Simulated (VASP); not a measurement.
Write the native input for VASP 6.6.1 that does the following.

```yaml
Task: single point
Functional: r2SCAN
Potentials_or_basis: VASP PAW PBE potentials, release 64 (As, In_d, Sb)
Cutoff: 550 eV
k_mesh: 4 × 4 × 4
Occupations: fermi-dirac, width 0.02 eV
Spin: no spin polarisation
Dipole_correction: no
Further_INCAR_settings: ALGO = Normal; EDIFF = 1e-06; NBANDS = 26
```

The system is In2SbAs.

```xyz
4
Lattice="4.4824 0.0000 0.0000 0.0000 4.4824 0.0000 0.0000 0.0000 6.3331" Properties=species:S:1:pos:R:3 pbc="T T T"
As    0.0000    0.0000    0.0000
In    0.0000    2.2412    4.8567
In    2.2412    0.0000    1.4765
Sb    2.2412    2.2412    3.1666
```

One way to write it, as run:

POSCAR

```
In2SbAs
1.0
    4.4824182390      0.0000000000      0.0000000000
    0.0000000000      4.4824182390      0.0000000000
    0.0000000000      0.0000000000      6.3331213970
As In Sb
1 2 1
Direct
    0.0000000000      0.0000000000      0.0000000000
    0.0000000000      0.5000000000      0.7668656609
    0.5000000000      0.0000000000      0.2331343391
    0.5000000000      0.5000000000      0.5000000000
```

INCAR.step1

```
SYSTEM = In2SbAs
PREC = Accurate
ENCUT = 550
ISMEAR = -1
SIGMA = 0.02
LREAL = .False.
LASPH = .True.
NELM = 120
NBANDS = 26
GGA = PE
ALGO = Normal
EDIFF = 1E-5
LWAVE = .True.
LCHARG = .False.
GGA_COMPAT = .False.
```

INCAR.step2

```
SYSTEM = In2SbAs
PREC = Accurate
ENCUT = 550
EDIFF = 1E-6
ISMEAR = -1
SIGMA = 0.02
LREAL = .False.
LASPH = .True.
NELM = 120
ALGO = Normal
ISIF = 2
LWAVE = .False.
LCHARG = .False.
METAGGA = R2SCAN
LMIXTAU = .True.
NBANDS = 26
ISTART = 1
GGA_COMPAT = .False.
```

KPOINTS

```
regular mesh
0
Gamma
  4 4 4
  0 0 0
```

Potentials or basis: VASP PAW PBE potentials, release 64 (As, In_d, Sb).

Launch:

```sh
$ cat potpaw_PBE.64/As/POTCAR potpaw_PBE.64/In_d/POTCAR potpaw_PBE.64/Sb/POTCAR > POTCAR
$ cp INCAR.step1 INCAR
$ mpirun -np 1 vasp_std > vasp.out
$ cp INCAR.step2 INCAR
$ mpirun -np 1 vasp_std > vasp.out
```

Results of the run:

- Pressure: 0.2 GPa
- Largest force: 0.022 eV/Å
- Band gap on the k mesh: zero (filled and empty bands touch)

Caveat: semilocal functionals underestimate gaps, and a narrow one can read as zero; the PAW data sets were made with another functional, which shifts forces and pressure a little; spin-orbit coupling is left out, which moves the levels of the heavy elements.

Wall time 2.8 min on 1 thread of Intel Xeon 8481C, on a shared host, peak memory 0.29 GiB.
